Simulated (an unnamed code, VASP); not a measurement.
## Two plane-wave programs on Ag4O

```
CELL_PARAMETERS angstrom
2.86690 0.00000 0.00000
0.00000 2.86690 0.00000
0.00000 0.00000 25.08162
ATOMIC_POSITIONS crystal
Ag 0.50000 0.50000 0.33889
Ag 0.00000 0.00000 0.41972
Ag 0.50000 0.50000 0.50082
Ag 0.00000 0.00000 0.57992
O 0.33333 0.33333 0.62070
```

Alike in both runs: task single point; functional PBEsol; k mesh 10 × 10 × 1; occupations gaussian, width 0.1 eV; no spin polarisation.

|  | VASP | unnamed code |
| --- | --- | --- |
| version | VASP 6.6.1 | unnamed code |
| potentials or method | VASP PAW PBE potentials, release 64 (Ag, O) | scalar-relativistic, plane waves, PAW |
| plane-wave cutoff (eV) | 520 | 420 |
| valence electrons in the cell | 50 | 82 |

|  | VASP | unnamed code | unnamed code less VASP |
| --- | --- | --- | --- |
| gap on the k mesh at the Fermi level (eV) | none | none | - |
| rms of the force components (eV/Å) | 2.923 | 2.902 | -0.0208 |

VASP's potentials were made for PBE, not for PBEsol. Atom by atom the forces differ by 0.021 eV/Å (rms over components). A gap of «none» marks a metal or a gap that the smearing closes. VASP's potentials hold 50 valence electrons a cell and the unnamed code's 82, so a difference there can come from the potentials and not from the codes. The unnamed code's warnings: xc potential rough in thin density.

Run times:

- unnamed code: 8.6 s of wall time on 2 threads of an Intel Xeon 6975P-C (Granite Rapids), started by `dft run input.yaml --threads 2 --pin off --max-ram 5120MiB --backend cpu --events-out ev --progress --plain --runs-dir out`.

Each run was timed once on a shared host, so it is rough. A run may also have computed things that aren't shown. The unnamed code was a development build. These times show the scale of the cost.
